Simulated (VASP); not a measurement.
**C: electric field gradients with PBEsol**

C:

```
C
1.0
     1.20775    0.68613    3.33733
    -1.24831    0.69841    3.34961
    -0.00965   -1.43474    3.35410
C
2
Direct
  0.16400 0.16400 0.16400
  0.83600 0.83600 0.83600
```

This cell differs from its parent crystal: equal xy, yz and zx shear strains of -1 %.

```json
{
  "Program": "VASP 6.6.1",
  "Task": "electric field gradients",
  "Functional": "PBEsol",
  "Potentials or basis": "VASP PAW PBE potentials, release 64 (C)",
  "Cutoff": "520 eV",
  "k mesh": "17 × 17 × 17",
  "Occupations": "fermi-dirac, width 0.03 eV",
  "Spin": "no spin polarisation",
  "Dipole correction": "no",
  "Further INCAR settings": "ALGO = Normal; EDIFF = 1e-08; NBANDS = 11"
}
```

| Property | Result |
| --- | --- |
| Pressure | 1.9 GPa |
| Largest force | 0.884 eV/Å |
| Largest electric field gradient by atom | C +32.1 V/Å² |

Forces in eV/Å, atoms in the order of the input:
```
C   -0.154 -0.027  0.870
C    0.154  0.027 -0.870
```

Stress tensor (GPa, compression positive):
```
2.47 4.70 0.11
4.70 2.32 0.03
0.11 0.03 0.86
```

Electric field gradients, principal values (V/Å²):
| atom | least | middle | greatest (by size) |
| --- | --- | --- | --- |
| 1 C | -14.964 | -17.113 | 32.077 |
| 2 C | -14.964 | -17.113 | 32.077 |

It took 13 min on 1 thread of Intel Xeon 8259CL (shared host), peak memory 0.48 GiB.

Caveat: the cell differs from its parent crystal (equal xy, yz and zx shear strains of -1 %); this functional lacks dispersion, which binds layers or chains, so the pressure and a relaxed spacing across them are unreliable; without QUAD_EFG the Cq values of the log hold for a quadrupole moment of 1 mb, not for the nuclei; the PAW data sets were made with another functional, which shifts forces and pressure a little.
